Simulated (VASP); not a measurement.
FeSi2: electric field gradients with LDA

Crystal: FeSi2.

```xyz
3
Lattice="2.6621 0.0000 0.0000 0.0000 2.6621 0.0000 0.0000 0.0000 5.0654" Properties=species:S:1:pos:R:3 pbc="T T T"
Fe    0.0000    0.0000    0.0000
Si    1.3310    1.3310    1.3730
Si    1.3310    1.3310    3.6924
```

| Property | Result |
| --- | --- |
| Program | VASP 6.6.1 |
| Task | electric field gradients |
| Functional | LDA |
| Potentials or basis | VASP PAW LDA potentials, release 64 (Fe, Si) |
| Cutoff | 520 eV |
| k mesh | 16 × 16 × 8 |
| Occupations | fermi-dirac, width 0.15 eV |
| Spin | no spin polarisation |
| Dipole correction | no |
| Further INCAR settings | ALGO = Normal; EDIFF = 1e-08; NBANDS = 15 |

| Quantity | Value |
| --- | --- |
| Pressure | 0.6 GPa |
| Largest force | 0.035 eV/Å |
| Band gap on the k mesh | zero (bands 8 and 9 overlap by 0.33 eV) |
| Largest electric field gradient by atom | Fe -39.0; Si -30.4 V/Å² |

Forces on the atoms (eV/Å):
```
Fe   0.000  0.000  0.000
Si   0.000  0.000  0.035
Si   0.000  0.000 -0.035
```

Levels at points of the mesh, in eV from the Fermi level:
```
           k point  band 6  band 7  band 8  band 9  band 10  band 11
(0.00, 0.00, 0.00)   -1.50   -1.50   -0.58    4.70     4.70     6.78
(0.50, 0.00, 0.00)   -3.23   -2.08   -1.07    0.17     1.64     2.43
(0.50, 0.50, 0.00)   -3.20   -2.26    0.22    0.70     2.73     3.09
(0.00, 0.00, 0.50)   -1.55   -1.55   -0.58    2.70     5.88     5.88
(0.50, 0.00, 0.50)   -2.46   -2.07   -1.08    0.68     2.52     5.08
(0.50, 0.50, 0.50)   -3.24   -1.78    0.22    0.46     0.46     1.23
```

Electric field gradients, principal values (V/Å²):
| atom | least | middle | greatest (by size) |
| --- | --- | --- | --- |
| 1 Fe | 19.491 | 19.491 | -38.982 |
| 2 Si | 15.185 | 15.185 | -30.370 |
| 3 Si | 15.185 | 15.185 | -30.370 |

It took 46 s on 1 thread of Intel(R) Xeon(R) 6975P-C (Granite Rapids) (shared host), peak memory 0.22 GiB.

Caveat: without QUAD_EFG the Cq values of the log hold for a quadrupole moment of 1 mb, not for the nuclei; the run has no spin polarisation. Spin polarisation is off, so any magnetic state and its effect on volume and gap are missing.
